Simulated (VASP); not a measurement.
# SnTe (Fm-3m) in VASP: further runs

Runs on SnTe. Level: PBE. Tasks: single point.

Program: VASP 6.6.1. These are calculated values, not measurements. Logs are shortened: lines on timing, memory, paths and dates and some standing lists are left out, and cuts for length are marked.

### Step 1. The cell of the first run

It takes space group Fm-3m (No. 225, cubic). The conventional cell has a = 6.634 Å, b = 6.634 Å, c = 6.634 Å, α = 90.00°, β = 90.00°, γ = 90.00°. Sn (site symmetry m-3m) has 6 Te at 3.32 Å within 4.4 Å. Te (site symmetry m-3m) has 6 Sn at 3.32 Å within 4.4 Å.

### Step 2. Single point, PBE (strain +4.0%)

The input, INCAR:

```
SYSTEM = SnTe
  PREC = Accurate
  ENCUT = 500
  EDIFF = 1E-6
  ISMEAR = -1
  SIGMA = 0.02
  LREAL = .FALSE.
  LASPH = .TRUE.
  NELM = 120
  ALGO = Normal
  ISIF = 2
  LWAVE = .FALSE.
  LCHARG = .TRUE.
  GGA = PE
  LELF = .TRUE.
  LVHAR = .TRUE.
  NBANDS = 17
  GGA_COMPAT = .FALSE.
```

The input, KPOINTS:

```
regular mesh
0
G
  8 8 8
  0 0 0
```

The input, POSCAR:

```
SnTe
1.0
    0.0000000000      3.3169035593      3.3169035593
    3.3169035593      0.0000000000      3.3169035593
    3.3169035593      3.3169035593      0.0000000000
Sn Te
1 1
Direct
    0.0000000000      0.0000000000      0.0000000000
    0.5000000000      0.5000000000      0.5000000000
```

Potentials or basis: VASP PAW PBE potentials, release 64 (Sn_d, Te).

Started as:

```sh
$ cat potpaw_PBE.64/Sn_d/POTCAR potpaw_PBE.64/Te/POTCAR > POTCAR
$ mpirun -np 1 vasp_std > vasp.out
```

OUTCAR:

```text
SYSTEM = SnTe
   PREC = Accurate
   ENCUT = 500
   EDIFF = 1E-6
   ISMEAR = -1
   LREAL = .FALSE.
   LASPH = .TRUE.
   NELM = 120
   ISIF = 2
   GGA = PE

 ion  position               nearest neighbor table
   1  0.000  0.000  0.000-   2 3.32   2 3.32   2 3.32   2 3.32   2 3.32   2 3.32
   2  0.500  0.500  0.500-   1 3.32   1 3.32   1 3.32   1 3.32   1 3.32   1 3.32

  LATTYP: Found a face centered cubic cell.
 ALAT       =     6.6338071186

  Lattice vectors:

 A1 = (   0.0000000000,   3.3169035593,   3.3169035593)
 A2 = (   3.3169035593,   0.0000000000,   3.3169035593)
 A3 = (   3.3169035593,   3.3169035593,   0.0000000000)

Analysis of symmetry for initial positions (statically):
=====================================================================
 Subroutine PRICEL returns:
 Original cell was already a primitive cell.

 Routine SETGRP: Setting up the symmetry group for a
 face centered cubic supercell.

 Subroutine GETGRP returns: Found 48 space group operations
 (whereof 48 operations were pure point group operations)
 out of a pool of 48 trial point group operations.

The static configuration has the point symmetry O_h .

Analysis of symmetry for dynamics (positions and initial velocities):
=====================================================================
 Subroutine PRICEL returns:
 Original cell was already a primitive cell.

 Routine SETGRP: Setting up the symmetry group for a
 face centered cubic supercell.

 Subroutine GETGRP returns: Found 48 space group operations
 (whereof 48 operations were pure point group operations)
 out of a pool of 48 trial point group operations.

The dynamic configuration has the point symmetry O_h .

 Subroutine INISYM returns: Found 48 space group operations
 (whereof 48 operations are pure point group operations),
 and found     1 'primitive' translations

----------------------------------------------------------------------------------------

                                     Primitive cell

  volume of cell :      72.9841

  direct lattice vectors                    reciprocal lattice vectors
     0.000000000  3.316903559  3.316903559    -0.150743002  0.150743002  0.150743002
     3.316903559  0.000000000  3.316903559     0.150743002 -0.150743002  0.150743002
     3.316903559  3.316903559  0.000000000     0.150743002  0.150743002 -0.150743002

[... 73 lines left out ...]
 SYSTEM =  SnTe
   PREC   = accura    normal or accurate (medium, high low for compatibility)
   ISTART =      0    job   : 0-new  1-cont  2-samecut
   ICHARG =      2    charge: 1-file 2-atom 10-const
   ISPIN  =      1    spin polarized calculation?
   LNONCOLLINEAR =      F non collinear calculations
   LSORBIT =      F    spin-orbit coupling
   LASPH  =      T    aspherical Exc in radial PAW
   ENCUT  =  500.0 eV  36.75 Ry    6.06 a.u.   8.55  8.55  8.55*2*pi/ulx,y,z
   NELM   =    120;   NELMIN=  2; NELMDL= -5     # of ELM steps
   EDIFF  = 0.1E-05   stopping-criterion for ELM
   LREAL  =      F    real-space projection
   EDIFFG = 0.1E-04   stopping-criterion for IOM
   NSW    =      0    number of steps for IOM
   IBRION =     -1    ionic relax: 0-MD 1-quasi-New 2-CG
   NFREE  =      0    steps in history (QN), initial steepest desc. (CG)
   ISIF   =      2    stress and relaxation
   ISYM   =      2    0-nonsym 1-usesym 2-fastsym
   POTIM  = 0.5000    time-step for ionic-motion
   TEBEG  =    0.0;   TEEND  =   0.0 temperature during run
   PSTRESS=    0.0 pullay stress
   NELECT =      20.0000    total number of electrons
   NUPDOWN=      -1.0000    fix difference up-down
   EMIN   =  10.00;   EMAX   =-10.00  energy-range for DOS
   EFERMI =   0.00;   METHOD = LEGACY
   ISMEAR =    -1;   SIGMA  =   0.02  broadening in eV -4-tet -1-fermi 0-gaus
   EFERMI_NEDOS =   21; number of points for ismear=-14 and -15
   IALGO  =     38    algorithm
   IMIX   =      4    mixing-type and parameters
     AMIX     =   0.40;   BMIX     =  1.00
     AMIX_MAG =   1.60;   BMIX_MAG =  1.00
  volume/ion in A,a.u.               =      36.49       246.26
  Fermi-wavevector in a.u.,A,eV,Ry     =   1.063348  2.009436 15.384223  1.130708
  Thomas-Fermi vector in A             =   2.198830
   LORBIT       =      0    0 simple, 1 ext, 2 COOP (PROOUT), +10 PAW based schemes
   GGA     = PE    functional components
   LHFCALC =     F    Hartree Fock is set to
   AEXX    =    0.0000 exact exchange contribution
   IVDW    =     0    specifies the selected vdW correction
   LEPSILON=     F    determine dielectric tensor
   LRPA    =     F    only Hartree local field effects (RPA)
 non-spin polarized calculation
  energy-cutoff  :      500.00
  volume of cell :       72.98
 maximum number of plane-waves:      1880
 NGX is ok and might be reduce to    36

 number of electron      20.0000000 magnetization

 Free energy of the ion-electron system (eV)
  ---------------------------------------------------
  ext. energy  EPLUGINS =         0.00000000
  ---------------------------------------------------
  free energy    TOTEN  =        -7.48388699 eV

  energy without entropy =       -7.48388448  energy(sigma->0) =       -7.48388573

 E-fermi :   5.1112     XC(G=0):  -8.8187

 val. band max:        4.9575546323   @ k =   0.5000   0.0000   0.0000
 cond. band min:       5.2647915984   @ k =   0.5000   0.0000   0.0000
 fundamental gap:      0.3072369662
 Fermi energy:         5.1111730943

 k-point     1 :       0.0000    0.0000    0.0000
  band No.  band energies     occupation
      1     -16.7331      2.00000
      2     -16.7331      2.00000
      3     -16.7331      2.00000
      4     -16.7319      2.00000
      5     -16.7319      2.00000
      6      -6.6008      2.00000
[... 457 lines left out ...]
      4     -16.7302      2.00000
      5     -16.7288      2.00000
      6      -5.5610      2.00000
[... 9 lines left out ...]
     16      14.2942      0.00000
     17      14.3564      0.00000

 [... further k-points ...]
[... 5 lines left out ...]
  --------------------------------------------------------------------------------------
  -------------------------------------------------------------------------------------
  Total       -1.5281539     -1.5281539     -1.5281539      0.0000000      0.0000000      0.0000000
  in kB      -33.5466485    -33.5466485    -33.5466485      0.0000000      0.0000000      0.0000000
  external PRESSURE =     -33.5466485 kB  Pullay stress =       0.0000000 kB

 VOLUME and BASIS-vectors are now :
 -----------------------------------------------------------------------------
  energy-cutoff  :      500.00
  volume of cell :       72.98
      direct lattice vectors                 reciprocal lattice vectors
     0.000000000  3.316903559  3.316903559    -0.150743002  0.150743002  0.150743002
     3.316903559  0.000000000  3.316903559     0.150743002 -0.150743002  0.150743002
     3.316903559  3.316903559  0.000000000     0.150743002  0.150743002 -0.150743002

 POSITION                                       TOTAL-FORCE (eV/Angst)
 -----------------------------------------------------------------------------------
      0.00000      0.00000      0.00000         0.000000     -0.000000     -0.000000
      3.31690      3.31690      3.31690        -0.000000      0.000000      0.000000
 -----------------------------------------------------------------------------------
    total drift:                               -0.000000      0.000000      0.000000

  FREE ENERGIE OF THE ION-ELECTRON SYSTEM (eV)
  ---------------------------------------------------
  free  energy   TOTEN  =        -7.4838869855 eV

  energy  without entropy=       -7.4838844824  energy(sigma->0) =       -7.48388573
```

stdout:

```text
POSCAR found type information on POSCAR SnTe
 POSCAR found :  2 types and       2 ions
 scaLAPACK will be used
 LDA part: xc-table for (Slater+PW92), standard interpolation
 POSCAR, INCAR and KPOINTS ok, starting setup
 FFT: planning ... GRIDC
 FFT: planning ... GRID_SOFT
 FFT: planning ... GRID
 WAVECAR not read
 entering main loop
```

Wall time 34 s (1 thread of Intel Xeon 8481C, shared host); peak memory 0.22 GiB.

What came out:

```yaml
Free_energy: -7.4839 eV
Pressure: -3.4 GPa
Band_gap_on_the_k_mesh: 0.31 eV
```

Caveat: the cell differs from its parent crystal (strain +4.0%); the cell stands under tension; semilocal functionals underestimate gaps, and a narrow one can read as zero; spin-orbit coupling is left out, which moves the levels of the heavy elements. A k mesh can miss the band edges.

### Step 3. Single point, PBE (strain -3.0%)

INCAR: that of step 2 with these lines changed.

```diff
@@ -12,6 +12,4 @@
   LWAVE = .FALSE.
-  LCHARG = .TRUE.
+  LCHARG = .FALSE.
   GGA = PE
-  LELF = .TRUE.
-  LVHAR = .TRUE.
   NBANDS = 17
```

The input, KPOINTS:

```
Automatic mesh
0
G
  8 8 8
  0 0 0
```

The input, POSCAR:

```
SnTe
1.0
    0.0000000000      3.0936504351      3.0936504351
    3.0936504351      0.0000000000      3.0936504351
    3.0936504351      3.0936504351      0.0000000000
Sn Te
1 1
Direct
    0.0000000000      0.0000000000      0.0000000000
    0.5000000000      0.5000000000      0.5000000000
```

Potentials or basis: VASP PAW PBE potentials, release 64 (Sn_d, Te).

Started as:

```sh
$ cat potpaw_PBE.64/Sn_d/POTCAR potpaw_PBE.64/Te/POTCAR > POTCAR
$ mpirun -np 1 vasp_std > vasp.out
```

Run time: 24 s. Hardware: 1 thread of Intel Xeon 8481C, shared host; peak memory 0.19 GiB.

The run converged. Its results:

| Property | Result |
| --- | --- |
| Free energy | -7.4616 eV |
| Pressure | 5.4 GPa |
| Band gap on the k mesh | 0.27 eV |

Levels at points of the mesh, in eV from the valence-band top:
```csv
k point,band 6,band 7,band 8,band 9,band 10,band 11,band 12,band 13,band 14,band 15
"(0.00, 0.00, 0.00)",-13.20,-4.42,-2.27,-2.27,-2.27,3.49,3.49,3.49,4.67,4.67
"(0.50, 0.00, 0.00)",-11.77,-8.63,-1.92,-1.92,0.00,0.27,0.30,0.30,7.95,8.92
"(0.50, 0.50, 0.00)",-11.42,-6.49,-5.96,-4.00,-4.00,1.97,5.23,5.23,6.85,9.17
```

Caveat: the cell differs from its parent crystal (strain -3.0%); the cell stands under pressure; semilocal functionals underestimate gaps, and a narrow one can read as zero; spin-orbit coupling is left out, which moves the levels of the heavy elements. A k mesh can miss the band edges.
